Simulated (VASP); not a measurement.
# Zr in VASP: a series of runs, part 2 of 2

VASP 6.6.1. The steps go on from the part before.

**4. Single point, HSE06 (last atom moved by 0.05 Å along z, cell strained by +1.5% along z)**

The input, POSCAR:

```
Zr
1.0
    3.2320000000      0.0000000000      0.0000000000
   -1.6160000000      2.7989941050      0.0000000000
    0.0000000000      0.0000000000      5.2242050000
Zr
2
Direct
    0.6666666700      0.3333333300      0.7500000000
    0.3333333300      0.6666666700      0.2597144000
```

The input, INCAR.step1:

```
SYSTEM = Zr
ISMEAR = 2 ; SIGMA = 0.05
LWAVE = .True. ; LCHARG = .False.
ISIF = 2 ; PREC = Accurate
LASPH = .True. ; LREAL = .False.
ALGO = Normal ; EDIFF = 1E-5
NELM = 120 ; GGA_COMPAT = .False.
ENCUT = 510 ; GGA = PE
KPAR = 2
```

The input, INCAR.step2:

```
SYSTEM = Zr
GGA = PE ; LHFCALC = .True.
HFSCREEN = 0.2 ; ISMEAR = 2
SIGMA = 0.05 ; LWAVE = .False.
LCHARG = .False. ; ISIF = 2
PREC = Accurate ; LASPH = .True.
LREAL = .False. ; ALGO = Normal
EDIFF = 1E-6 ; NELM = 120
GGA_COMPAT = .False. ; ENCUT = 510
PRECFOCK = Normal ; ISTART = 1
KPAR = 2
```

The input, KPOINTS:

```
Automatic mesh
0
Gamma
  8 8 4
  0 0 0
```

Potentials or basis: VASP PAW PBE potentials, release 64 (Zr_sv).

Started as:

```
$ cat potpaw_PBE.64/Zr_sv/POTCAR > POTCAR
$ cp INCAR.step1 INCAR
$ mpirun -np 2 vasp_std > vasp.out
$ cp INCAR.step2 INCAR
$ mpirun -np 2 vasp_std > vasp.out
```

OUTCAR:

```text
SYSTEM = Zr
   GGA = PE
   LHFCALC = .True.
   HFSCREEN = 0.2
   ISMEAR = 2
   ISIF = 2
   PREC = Accurate
   LASPH = .True.
   LREAL = .False.
   EDIFF = 1E-6
   NELM = 120
   ENCUT = 510
   PRECFOCK = Normal
   ISTART = 1

 ion  position               nearest neighbor table
   1  0.667  0.333  0.750-   2 3.17   2 3.17   2 3.17   2 3.25   2 3.25   2 3.25
   2  0.333  0.667  0.260-   1 3.17   1 3.17   1 3.17   1 3.25   1 3.25   1 3.25

  LATTYP: Found a hexagonal cell.
 ALAT       =     3.2320000000
 C/A-ratio  =     1.6164000619

  Lattice vectors:

 A1 = (   3.2320000000,   0.0000000000,   0.0000000000)
 A2 = (  -1.6160000000,   2.7989941050,   0.0000000000)
 A3 = (   0.0000000000,   0.0000000000,   5.2242050000)

Analysis of symmetry for initial positions (statically):
=====================================================================
 Subroutine PRICEL returns:
 Original cell was already a primitive cell.

 Routine SETGRP: Setting up the symmetry group for a
 hexagonal supercell.

[... 181 lines left out ...]

  exchange ACFDT corr.  =         0.00000000  see jH, gK, PRB 81, 115126

 E-fermi :   8.8460     XC(G=0):  -9.0703

 val. band max:        8.8449560374   @ k =   0.0000   0.0000   0.2500
 cond. band min:       8.9962035623   @ k =   0.3750   0.2500   0.2500
 fundamental gap:      0.1512475249
 Fermi energy:         8.8460059317

 k-point     1 :       0.0000    0.0000    0.0000
  band No.  band energies     occupation
      1     -43.7559      2.00000
      2     -43.5997      2.00000
      3     -20.9040      2.00000
      4     -19.9627      2.00000
      5     -19.9627      2.00000
      6     -19.8548      2.00000
[... 433 lines left out ...]
      3     -20.6479      2.00000
      4     -20.6118      2.00000
      5     -20.3275      2.00000
      6     -20.2448      2.00000
[... 8 lines left out ...]
     15      10.4983      0.00000
     16      12.5754      0.00000

 [... further k-points ...]

------------------------ aborting loop because EDIFF is reached ----------------------------------------

  FORCE on cell =-STRESS in cart. coord.  units (eV):
  Direction    XX          YY          ZZ          XY          YZ          ZX
  --------------------------------------------------------------------------------------
  -------------------------------------------------------------------------------------
  Total        0.1241602      0.1241602     -0.6986288      0.0000000      0.0000000      0.0000000
  in kB        4.2091973      4.2091973    -23.6844621      0.0000000      0.0000000      0.0000000
  external PRESSURE =      -5.0886892 kB  Pullay stress =       0.0000000 kB

 VOLUME and BASIS-vectors are now :
 -----------------------------------------------------------------------------
  energy-cutoff  :      510.00
  volume of cell :       47.26
      direct lattice vectors                 reciprocal lattice vectors
     3.232000000  0.000000000  0.000000000     0.309405941  0.178635603  0.000000000
    -1.616000000  2.798994105  0.000000000     0.000000000  0.357271206  0.000000000
     0.000000000  0.000000000  5.224205000     0.000000000  0.000000000  0.191416684

 POSITION                                       TOTAL-FORCE (eV/Angst)
 -----------------------------------------------------------------------------------
      1.61600      0.93300      3.91815        -0.000000      0.000000      0.160567
     -0.00000      1.86600      1.35680         0.000000     -0.000000     -0.160567
 -----------------------------------------------------------------------------------
    total drift:                               -0.000008      0.000013      0.000004

  FREE ENERGIE OF THE ION-ELECTRON SYSTEM (eV)
  ---------------------------------------------------
  free  energy   TOTEN  =       -19.6949199877 eV

  energy  without entropy=      -19.6949439304  energy(sigma->0) =      -19.69492597
```

OSZICAR.step1:

```text
N       E                     dE             d eps       ncg     rms          rms(c)
DAV:   1     0.212437229293E+03    0.21244E+03   -0.13507E+04  1120   0.147E+03
DAV:   2    -0.340382747366E+01   -0.21584E+03   -0.21407E+03  1400   0.408E+02
DAV:   3    -0.175458431762E+02   -0.14142E+02   -0.14011E+02  2200   0.770E+01
DAV:   4    -0.177730606776E+02   -0.22722E+00   -0.22723E+00  1128   0.115E+01
DAV:   5    -0.177807798580E+02   -0.77192E-02   -0.77192E-02  1816   0.135E+00    0.140E+01
DAV:   6    -0.171631307037E+02    0.61765E+00   -0.99856E-01  1168   0.877E+00    0.544E+00
DAV:   7    -0.170398773853E+02    0.12325E+00   -0.63388E-01  1560   0.613E+00    0.113E+00
DAV:   8    -0.170453794813E+02   -0.55021E-02   -0.40432E-02  1472   0.163E+00    0.300E-01
DAV:   9    -0.170457029409E+02   -0.32346E-03   -0.20603E-03  1384   0.498E-01    0.346E-02
DAV:  10    -0.170456443264E+02    0.58614E-04   -0.51803E-05  1416   0.515E-02    0.249E-02
DAV:  11    -0.170456427293E+02    0.15971E-05   -0.86032E-06   760   0.390E-02
   1 F= -.17045643E+02 E0= -.17045552E+02  d E =-.361598E-03
```

Run time: 41 min. Hardware: 2 MPI ranks of Intel Xeon 6975P-C (Granite Rapids), shared host; peak memory 0.28 GiB.

Results:

```yaml
Free_energy: -19.6949 eV
Pressure: -0.5 GPa
Largest_force: 0.161 eV/Å
Band_gap_on_the_k_mesh: zero (bands 12 and 13 overlap by 1.62 eV)
```

Forces on the atoms (eV/Å):
```
Zr   0.000  0.000  0.161
Zr   0.000  0.000 -0.161
```

Stress tensor (GPa, compression positive):
```
 0.42  0.00  0.00
 0.00  0.42  0.00
 0.00  0.00 -2.37
```

Caveat: the cell differs from its parent crystal (last atom moved by 0.05 Å along z, cell strained by +1.5% along z); the PAW data sets were made with another functional, which shifts forces and pressure a little.

**5. Single point, HSE06**

This run uses another cell than the first one, of 22.82 Å³/atom.

The input, POSCAR:

```
Zr
1.0
    3.2103080712      0.0000000000      0.0000000000
   -1.6051540356      2.7802083436      0.0000000000
    0.0000000000      0.0000000000      5.1124553350
Zr
2
Direct
    0.6666666667      0.3333333333      0.7500000000
    0.3333333333      0.6666666667      0.2500000000
```

The input, INCAR.step1:

```
ALGO = Normal
EDIFF = 1E-5
ENCUT = 520
GGA = PE
ISIF = 2
ISMEAR = -1
LASPH = True
LCHARG = False
LREAL = False
LWAVE = True
NBANDS = 19
NELM = 100
PREC = Accurate
SIGMA = 0.05
```

The input, INCAR.step2:

```
ALGO = Normal
EDIFF = 1E-7
ENCUT = 520
GGA = PE
HFSCREEN = 0.2079
ISIF = 2
ISMEAR = -1
ISTART = 1
LASPH = True
LCHARG = False
LHFCALC = True
LREAL = False
LWAVE = False
NBANDS = 19
NELM = 100
PREC = Accurate
PRECFOCK = Normal
SIGMA = 0.05
```

The input, KPOINTS:

```
k-points
0
Gamma
  6 6 4
```

Potentials or basis: VASP PAW PBE potentials, release 64 (Zr_sv).

Started as:

```
$ cat potpaw_PBE.64/Zr_sv/POTCAR > POTCAR
$ cp INCAR.step1 INCAR
$ mpirun -np 1 vasp_std > vasp.out
$ cp INCAR.step2 INCAR
$ mpirun -np 1 vasp_std > vasp.out
```

OUTCAR:

```text
EDIFF = 1E-7
   ENCUT = 520
   GGA = PE
   HFSCREEN = 0.2079
   ISIF = 2
   ISMEAR = -1
   ISTART = 1
   LASPH = True
   LHFCALC = True
   LREAL = False
   NELM = 100
   PREC = Accurate
   PRECFOCK = Normal

 ion  position               nearest neighbor table
   1  0.667  0.333  0.750-   2 3.16   2 3.16   2 3.16   2 3.16   2 3.16   2 3.16
   2  0.333  0.667  0.250-   1 3.16   1 3.16   1 3.16   1 3.16   1 3.16   1 3.16

[... 657 lines left out ...]
     19      18.2781      0.00000

------------------------ aborting loop because EDIFF is reached ----------------------------------------

  FORCE on cell =-STRESS in cart. coord.  units (eV):
  Direction    XX          YY          ZZ          XY          YZ          ZX
  --------------------------------------------------------------------------------------
  -------------------------------------------------------------------------------------
  Total        0.8004264      0.8004264      0.6757982      0.0000000      0.0000000      0.0000000
  in kB       28.1046644     28.1046644     23.7287047      0.0000000      0.0000000      0.0000000
  external PRESSURE =      26.6460111 kB  Pullay stress =       0.0000000 kB

 VOLUME and BASIS-vectors are now :
 -----------------------------------------------------------------------------
  energy-cutoff  :      520.00
  volume of cell :       45.63
      direct lattice vectors                 reciprocal lattice vectors
     3.210308071  0.000000000  0.000000000     0.311496585  0.179842637  0.000000000
    -1.605154036  2.780208344  0.000000000     0.000000000  0.359685274  0.000000000
     0.000000000  0.000000000  5.112455335     0.000000000  0.000000000  0.195600731

 POSITION                                       TOTAL-FORCE (eV/Angst)
 -----------------------------------------------------------------------------------
      1.60515      0.92674      3.83434         0.000000      0.000000      0.000000
     -0.00000      1.85347      1.27811        -0.000000     -0.000000     -0.000000
 -----------------------------------------------------------------------------------
    total drift:                                0.000000      0.000000      0.000000

  FREE ENERGIE OF THE ION-ELECTRON SYSTEM (eV)
  ---------------------------------------------------
  free  energy   TOTEN  =       -19.5912431590 eV

  energy  without entropy=      -19.5772231914  energy(sigma->0) =      -19.58423318
```

OUTCAR.step1:

```text
EDIFF = 1E-5
   ENCUT = 520
   GGA = PE
   ISIF = 2
   ISMEAR = -1
[... 680 lines left out ...]
 -----------------------------------------------------------------------------------
      1.60515      0.92674      3.83434         0.000000      0.000000      0.000000
     -0.00000      1.85347      1.27811        -0.000000     -0.000000      0.000000
 -----------------------------------------------------------------------------------
    total drift:                               -0.000000      0.000000     -0.000000

  FREE ENERGIE OF THE ION-ELECTRON SYSTEM (eV)
  ---------------------------------------------------
  free  energy   TOTEN  =       -17.0340767865 eV

  energy  without entropy=      -17.0124049634  energy(sigma->0) =      -17.02324087
```

Wall time 1.7 h (1 thread of Oxide Virtual Turin-like, shared host); peak memory 0.24 GiB.

What came out:

```
Free energy            : -19.5912 eV
Pressure               : 2.7 GPa
Band gap on the k mesh : zero (bands 12 and 13 overlap by 1.49 eV)
```

Stress tensor (GPa, compression positive):
```
2.81 0.00 0.00
0.00 2.81 0.00
0.00 0.00 2.37
```

Caveat: the k points lie up to 0.38 Å⁻¹ apart, too coarse for converged energies and pressures of a metal; the PAW data sets were made with another functional, which shifts forces and pressure a little.

**6. Single point, HSE06**

This run uses another cell than the first one, of 22.35 Å³/atom.

The input, POSCAR:

```
Zr
1.0
    3.1883189697      0.0000000000      0.0000000000
   -1.5941594848      2.7611652231      0.0000000000
    0.0000000000      0.0000000000      5.0774374186
Zr
2
Direct
    0.6666666667      0.3333333333      0.7500000000
    0.3333333333      0.6666666667      0.2500000000
```

The input, INCAR.step1:

```
PREC     = Accurate       # precision mode
ENCUT    = 520            # plane-wave cutoff, eV
EDIFF    = 1E-5           # SCF threshold, eV
ISMEAR   = -1             # smearing method
SIGMA    = 0.05           # smearing width, eV
LREAL    = False          # projectors in reciprocal space
LASPH    = True           # aspherical terms in the spheres
NELM     = 80             # most SCF steps
ALGO     = Normal         # electronic algorithm
ISIF     = 2              # what is computed and relaxed
LWAVE    = True           # write WAVECAR
GGA      = PE             # functional
NBANDS   = 19             # bands
```

The input, INCAR.step2:

```
PREC     = Accurate       # precision mode
ENCUT    = 520            # plane-wave cutoff, eV
EDIFF    = 1E-6           # SCF threshold, eV
ISMEAR   = -1             # smearing method
SIGMA    = 0.05           # smearing width, eV
LREAL    = False          # projectors in reciprocal space
LASPH    = True           # aspherical terms in the spheres
NELM     = 80             # most SCF steps
ALGO     = Normal         # electronic algorithm
ISIF     = 2              # what is computed and relaxed
LWAVE    = False          # write WAVECAR
LCHARG   = True           # write CHGCAR
GGA      = PE             # functional
LHFCALC  = True           # exact exchange
HFSCREEN = 0.2079         # screening, 1/A
PRECFOCK = Normal       
LELF     = True           # ELF
LVHAR    = True         
ISTART   = 1            
NBANDS   = 19             # bands
```

The input, KPOINTS:

```
Automatic mesh
0
Gamma
  6 6 4
```

Potentials or basis: VASP PAW PBE potentials, release 64 (Zr_sv).

Started as:

```
$ cat potpaw_PBE.64/Zr_sv/POTCAR > POTCAR
$ cp INCAR.step1 INCAR
$ mpirun -np 1 vasp_std > vasp.out
$ cp INCAR.step2 INCAR
$ mpirun -np 1 vasp_std > vasp.out
```

It took 45 min on 1 thread of Oxide Virtual Turin-like, shared host; peak memory 0.25 GiB.

The run converged. Its results:

| Item | Value |
| --- | --- |
| Free energy | -19.5690 eV |
| Pressure | 4.9 GPa |
| Band gap on the k mesh | zero (bands 12 and 13 overlap by 1.46 eV) |

Stress tensor (GPa, compression positive):
```
5.08 0.00 0.00
0.00 5.08 0.00
0.00 0.00 4.53
```

Levels at points of the mesh, in eV from the Fermi level:
```tsv
k point	band 10	band 11	band 12	band 13	band 14	band 15
(0.00, 0.00, 0.00)	-3.81	0.94	1.08	1.08	1.35	2.00
(0.50, 0.00, 0.00)	-3.22	-2.77	-0.66	0.88	1.00	1.86
(0.00, 0.00, 0.50)	-4.88	-0.05	-0.05	1.03	1.03	1.03
(0.50, 0.00, 0.50)	-3.60	-1.43	-1.43	1.68	1.68	2.76
```

Caveat: the k points lie up to 0.38 Å⁻¹ apart, too coarse for converged energies and pressures of a metal; the PAW data sets were made with another functional, which shifts forces and pressure a little.

**7. Overview**

```csv
level,cell,k mesh,cutoff (eV),smearing,dipole correction,second try,screening parameter,tolerance level,purpose,gap on the mesh (eV),pressure (GPa)
PBE-based screened hybrid with 25 % exact exchange,"a = 3.295, b = 3.295, c = 5.248 Å, angles 90.0, 90.0, 120.0°, 2 atoms, atomic positions A",5 × 5 × 3,450,fermi-dirac 0.05 eV,no,timeout,0.3 1/Å,-,-,none,-4.8
HSE06,"a = 3.166, b = 3.166, c = 5.042 Å, angles 90.0, 90.0, 120.0°, 2 atoms, atomic positions A",6 × 6 × 4,520,fermi-dirac 0.05 eV,no,-,0.2079 1/Å,-,-,none,7.3
HSE06,"a = 3.232, b = 3.232, c = 5.224 Å, angles 90.0, 90.0, 120.0°, 2 atoms, atomic positions B",8 × 8 × 4,510,methfessel-paxton of order 2 0.05 eV,-,-,0.2 1/Å,standard,stress,none,-0.5
HSE06,"a = 3.210, b = 3.210, c = 5.112 Å, angles 90.0, 90.0, 120.0°, 2 atoms, atomic positions A",6 × 6 × 4,520,fermi-dirac 0.05 eV,no,-,0.2079 1/Å,-,-,none,2.7
HSE06,"a = 3.188, b = 3.188, c = 5.077 Å, angles 90.0, 90.0, 120.0°, 2 atoms, atomic positions A",6 × 6 × 4,520,fermi-dirac 0.05 eV,no,-,0.2079 1/Å,-,-,none,4.9
```

Alike in all rows: task single point; potentials or basis VASP PAW PBE potentials, release 64 (Zr_sv); no spin polarisation.

Caveats: some runs use coarse meshes; the PAW data sets were made with another functional, which shifts forces and pressure a little.

Absolute energies hang on the potentials; compare differences alone.

The gap in the log of VASP goes by the Fermi energy; the results here count the filled bands.